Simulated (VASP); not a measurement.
The system is BaPtPbSe3.

```
CELL_PARAMETERS angstrom
4.33064 0.00000 0.00000
-2.16532 3.75045 0.00000
0.00000 0.00000 10.79751
ATOMIC_POSITIONS crystal
Ba 0.33333 0.66667 0.66341
Pt 0.66667 0.33333 0.35009
Pb 0.00000 0.00000 0.99943
Se 0.66667 0.33333 0.82389
Se 0.33333 0.66667 0.16931
Se 0.00000 0.00000 0.49386
```

The cell was generated, and may not be a known phase.

- Program: VASP 6.6.1
- Task: relaxation of cell and atoms
- Functional: PBE
- Potentials or basis: VASP PAW PBE potentials, release 64 (Ba_sv, Pt, Pb_d, Se)
- Cutoff: 500 eV
- k mesh: 3 × 3 × 1
- Occupations: gaussian, width 0.15 eV
- Spin: no spin polarisation

At the start: pressure -1.1 GPa; volume 29.23 Å³/atom.

Where does the relaxation end?

Over 12 steps the energy falls by 346.2 meV/atom and the volume is 27.50 Å³/atom (-5.9 %); space group P3m1 (No. 156, to 0.1 Å) before and after.

The path:
| step | energy change (eV) | largest force (eV/Å) | pressure (GPa) | volume (Å³) |
| --- | --- | --- | --- | --- |
| 1 | 0.0000 | 2.7267 | -1.08 | 175.37 |
| 2 | -0.6193 | 2.4622 | -0.76 | 170.33 |
| 3 | -1.5980 | 1.0086 | 2.93 | 155.02 |
| 4 | -1.8511 | 0.7054 | -2.04 | 169.38 |
| 5 | -1.8543 | 0.7355 | -1.60 | 167.78 |
| 6 | -2.0129 | 0.4056 | -0.14 | 164.59 |
| 7 | -2.0209 | 0.5308 | 0.33 | 163.76 |
| 8 | -2.0578 | 0.2651 | -0.22 | 165.51 |
| 9 | -2.0654 | 0.1796 | -0.56 | 166.66 |
| 10 | -2.0688 | 0.1450 | 0.82 | 163.03 |
| 11 | -2.0724 | 0.1600 | 0.23 | 164.52 |
| 12 | -2.0770 | 0.0697 | 0.06 | 164.97 |

Final structure:
```xyz
6
Lattice="4.3340 0.0000 0.0000 -2.1670 3.7534 0.0000 0.0000 0.0000 10.1416" Properties=species:S:1:pos:R:3 pbc="T T T"
Ba    0.0000    2.5022    6.4354
Pt    2.1670    1.2511    3.4862
Pb    0.0000    0.0000    0.2129
Se    2.1670    1.2511    8.5701
Se    0.0000    2.5022    2.2878
Se    0.0000    0.0000    4.3616
```

Caveat: the k points lie up to 0.62 Å⁻¹ apart in the final cell; the relaxation stopped at a loose force limit of 0.08 eV/Å, so its end isn't a converged minimum.

Cost: the PBE cell relaxation behind this (6 atoms in its input) took 8.5 min (wall time) on one MPI rank of Intel Xeon 8259CL. The command was `mpirun -np 1 vasp_std > vasp.out`. The host was shared, so the time is rough.
